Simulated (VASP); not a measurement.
# Ta3BN3 (Cm) in VASP: single point with PBE

Aim: the single point of Ta3BN3 with PBE.

All numbers are computed with VASP 6.6.1; they aren't measurements. Logs are shortened: lines on timing, memory, paths and dates and some standing lists are left out, and cuts for length are marked.

## Step 1: The cell of the first run

Symmetry: Cm, No. 8, monoclinic system. The conventional cell has a = 5.460 Å, b = 6.686 Å, c = 4.307 Å, α = 90.00°, β = 111.48°, γ = 90.00°. Within 3.1 Å of Ta (site symmetry 1) lie 5 N at 2.24 to 2.34 Å and 2 B at 2.50 to 2.65 Å and 6 Ta at 2.78 to 3.01 Å. Within 3.1 Å of Ta (site symmetry m) lie 6 N at 2.25 to 2.81 Å and 2 B at 2.69 to 2.78 Å and 6 Ta at 2.86 to 3.01 Å. B (site symmetry m) has 3 N at 1.55 to 1.56 Å within 2.1 Å. Within 2.1 Å of N (site symmetry 1) lie 1 B at 1.55 Å. N (site symmetry m) has 1 B at 1.56 Å within 2.1 Å.

The cell was generated, and may not be a known phase.

## Step 2: Single point, PBE

INCAR

```
PREC = Accurate
ENCUT = 600
EDIFF = 1E-6
ISMEAR = 0
SIGMA = 0.15
LREAL = False
LASPH = True
NELM = 120
ALGO = Normal
ISIF = 2
LWAVE = False
LCHARG = True
GGA = PE
LELF = True
LVHAR = True
NBANDS = 34
GGA_COMPAT = False
```

KPOINTS

```
regular mesh
0
Gamma
  3 3 3
```

POSCAR

```
Ta3BN3
1.0
    2.7211791189     -3.3429627382      0.2216819293
    2.7211791189      3.3429627382      0.2216819293
   -1.8973288692      0.0000000000      3.8663624205
Ta B N
3 1 3
Direct
    0.1122049588      0.6915896787      0.8467071209
    0.6915896787      0.1122049588      0.8467071209
    0.4235922252      0.4235922252      0.3700783498
    0.9206538740      0.9206538740      0.3338409814
   -0.0584353589      0.5602636905      0.2882576415
    0.5602636905     -0.0584353589      0.2882576415
    0.1586168017      0.1586168017      0.6742427240
```

Potentials or basis: VASP PAW PBE potentials, release 64 (Ta_pv, B, N).

Run with:

```
$ cat potpaw_PBE.64/Ta_pv/POTCAR potpaw_PBE.64/B/POTCAR potpaw_PBE.64/N/POTCAR > POTCAR
$ mpirun -np 1 vasp_std > vasp.out
```

OUTCAR:

```text
PREC = Accurate
   ENCUT = 600
   EDIFF = 1E-6
   ISMEAR = 0
   LREAL = False
   LASPH = True
   NELM = 120
   ISIF = 2
   GGA = PE

 ion  position               nearest neighbor table
   1  0.112  0.692  0.847-   5 2.24   6 2.24   7 2.29   7 2.31   5 2.34   4 2.50   4 2.65   2 2.78
                             2 2.78   2 2.81   3 2.86   3 2.94   3 3.01   3 3.24
   2  0.692  0.112  0.847-   6 2.24   5 2.24   7 2.29   7 2.31   6 2.34   4 2.50   4 2.65   1 2.78
                             1 2.78   1 2.81   3 2.86   3 2.94   3 3.01   3 3.24
   3  0.424  0.424  0.370-   5 2.25   6 2.25   7 2.28   6 2.32   5 2.32   4 2.69   4 2.78   2 2.86
                             1 2.86   2 2.94   1 2.94   1 3.01   2 3.01   2 3.24   1 3.24
   4  0.921  0.921  0.334-   5 1.55   6 1.55   7 1.56   2 2.50   1 2.50   2 2.65   1 2.65   3 2.69
                             3 2.78
   5  0.942  0.560  0.288-   4 1.55   1 2.24   2 2.24   3 2.25   3 2.32   1 2.34
   6  0.560  0.942  0.288-   4 1.55   2 2.24   1 2.24   3 2.25   3 2.32   2 2.34
   7  0.159  0.159  0.674-   4 1.56   3 2.28   1 2.29   2 2.29   2 2.31   1 2.31

  LATTYP: Found a base centered monoclinic cell.
 ALAT       =     5.4603877792
 B/A-ratio  =     1.2244415134
 C/A-ratio  =     0.7887370829
 COS(beta)  =    -0.3661942989

  Lattice vectors:

 A1 = (   2.7211791189,  -3.3429627382,   0.2216819293)
 A2 = (   2.7211791189,   3.3429627382,   0.2216819293)
 A3 = (  -1.8973288692,   0.0000000000,   3.8663624205)

Analysis of symmetry for initial positions (statically):
=====================================================================
 Subroutine PRICEL returns:
 Original cell was already a primitive cell.

 Routine SETGRP: Setting up the symmetry group for a
 base centered monoclinic supercell.

 Subroutine GETGRP returns: Found  2 space group operations
 (whereof  2 operations were pure point group operations)
 out of a pool of  4 trial point group operations.

The static configuration has the point symmetry C_1h.

Analysis of symmetry for dynamics (positions and initial velocities):
=====================================================================
 Subroutine PRICEL returns:
 Original cell was already a primitive cell.

 Routine SETGRP: Setting up the symmetry group for a
 base centered monoclinic supercell.

 Subroutine GETGRP returns: Found  2 space group operations
 (whereof  2 operations were pure point group operations)
 out of a pool of  4 trial point group operations.

The dynamic configuration has the point symmetry C_1h.

 Subroutine INISYM returns: Found  2 space group operations
[... 98 lines left out ...]
   ISIF   =      2    stress and relaxation
   ISYM   =      2    0-nonsym 1-usesym 2-fastsym
   POTIM  = 0.5000    time-step for ionic-motion
   TEBEG  =    0.0;   TEEND  =   0.0 temperature during run
   PSTRESS=    0.0 pullay stress
   NELECT =      51.0000    total number of electrons
   NUPDOWN=      -1.0000    fix difference up-down
   EMIN   =  10.00;   EMAX   =-10.00  energy-range for DOS
   EFERMI =   0.00;   METHOD = LEGACY
   ISMEAR =     0;   SIGMA  =   0.15  broadening in eV -4-tet -1-fermi 0-gaus
   EFERMI_NEDOS =   21; number of points for ismear=-14 and -15
   IALGO  =     38    algorithm
   IMIX   =      4    mixing-type and parameters
     AMIX     =   0.40;   BMIX     =  1.00
     AMIX_MAG =   1.60;   BMIX_MAG =  1.00
  volume/ion in A,a.u.               =      10.45        70.53
  Fermi-wavevector in a.u.,A,eV,Ry     =   1.451610  2.743145 28.669799  2.107171
  Thomas-Fermi vector in A             =   2.569087
   LORBIT       =      0    0 simple, 1 ext, 2 COOP (PROOUT), +10 PAW based schemes
   GGA     = PE    functional components
   LHFCALC =     F    Hartree Fock is set to
   AEXX    =    0.0000 exact exchange contribution
   IVDW    =     0    specifies the selected vdW correction
   LEPSILON=     F    determine dielectric tensor
   LRPA    =     F    only Hartree local field effects (RPA)
 non-spin polarized calculation
 Gauss-broadening in eV      SIGMA  =   0.15
  energy-cutoff  :      600.00
  volume of cell :       73.16
 maximum number of plane-waves:      2449
 NGX is ok and might be reduce to    36

 number of electron      51.0000003 magnetization

 Free energy of the ion-electron system (eV)
  ---------------------------------------------------
  ext. energy  EPLUGINS =         0.00000000
  ---------------------------------------------------
  free energy    TOTEN  =       -71.55577718 eV

  energy without entropy =      -71.53265177  energy(sigma->0) =      -71.54421447

 E-fermi :   8.3560     XC(G=0): -13.0851

 val. band max:        8.1981984104   @ k =  -0.3333  -0.3333   0.3333
 cond. band min:       8.4293626978   @ k =  -0.3333  -0.3333   0.3333
 fundamental gap:      0.2311642874
 Fermi energy:         8.3559785813

 k-point     1 :       0.0000    0.0000    0.0000
  band No.  band energies     occupation
      1     -27.3067      2.00000
      2     -27.2466      2.00000
      3     -27.2446      2.00000
      4     -27.2087      2.00000
      5     -26.8845      2.00000
      6     -26.8748      2.00000
[... 359 lines left out ...]
     33      11.6416      0.00000
     34      12.2246      0.00000

------------------------ aborting loop because EDIFF is reached ----------------------------------------

  FORCE on cell =-STRESS in cart. coord.  units (eV):
  Direction    XX          YY          ZZ          XY          YZ          ZX
  --------------------------------------------------------------------------------------
  -------------------------------------------------------------------------------------
  Total        0.0138872      0.2394126      0.2352528      0.0000000      0.0000000      0.0302198
  in kB        0.3041441      5.2433943      5.1522898      0.0000000      0.0000000      0.6618466
  external PRESSURE =       3.5666094 kB  Pullay stress =       0.0000000 kB

 VOLUME and BASIS-vectors are now :
 -----------------------------------------------------------------------------
  energy-cutoff  :      600.00
  volume of cell :       73.16
      direct lattice vectors                 reciprocal lattice vectors
     2.721179119 -3.342962738  0.221681929     0.176680665 -0.149567925  0.086701992
     2.721179119  3.342962738  0.221681929     0.176680665  0.149567925  0.086701992
    -1.897328869  0.000000000  3.866362420    -0.020260341  0.000000000  0.248698742

 POSITION                                       TOTAL-FORCE (eV/Angst)
 -----------------------------------------------------------------------------------
      0.58079      1.93686      3.45186         0.020306      0.038101      0.000185
      0.58079     -1.93686      3.45186         0.020306     -0.038101      0.000185
      1.60318      0.00000      1.61866         0.007621      0.000000     -0.010992
      4.37712      0.00000      1.69893         0.001977      0.000000      0.007909
      3.53982     -1.27467      1.44744        -0.005465      0.003965      0.012146
      3.53982      1.27467      1.44744        -0.005465     -0.003965      0.012146
     -0.41601      0.00000      2.67719        -0.039281      0.000000     -0.021578
 -----------------------------------------------------------------------------------
    total drift:                               -0.000100     -0.000000     -0.000439

  FREE ENERGIE OF THE ION-ELECTRON SYSTEM (eV)
  ---------------------------------------------------
  free  energy   TOTEN  =       -71.5557771763 eV

  energy  without entropy=      -71.5326517681  energy(sigma->0) =      -71.54421447
```

It took 41 s on 1 thread of Intel Xeon 8481C, shared host; peak memory 0.21 GiB.

What came out:

- Free energy: -71.5558 eV
- Pressure: 0.4 GPa
- Largest force: 0.045 eV/Å
- Band gap on the k mesh: zero (an odd number of electrons rules out a gap without spin polarisation)

Forces on the atoms (eV/Å):
```
Ta   0.020  0.038  0.000
Ta   0.020 -0.038  0.000
Ta   0.008  0.000 -0.011
B    0.002  0.000  0.008
N   -0.005  0.004  0.012
N   -0.005 -0.004  0.012
N   -0.039  0.000 -0.022
```

Stress tensor (GPa, compression positive):
```
0.03 0.00 0.07
0.00 0.52 0.00
0.07 0.00 0.52
```

Levels at points of the mesh, in eV from the Fermi level:
```
           k point  band 23  band 24  band 25  band 26  band 27  band 28
(0.00, 0.00, 0.00)    -3.08    -2.19    -1.85     0.61     1.56     1.57
```

Caveat: the k points lie up to 0.52 Å⁻¹ apart, too coarse for converged energies and pressures of a metal; spin-orbit coupling is left out, which moves the levels of the heavy elements; an odd number of electrons without spin polarisation forces a metal; a magnetic or distorted state may lie lower.

The gap in the log of VASP goes by the Fermi energy; the results here count the filled bands.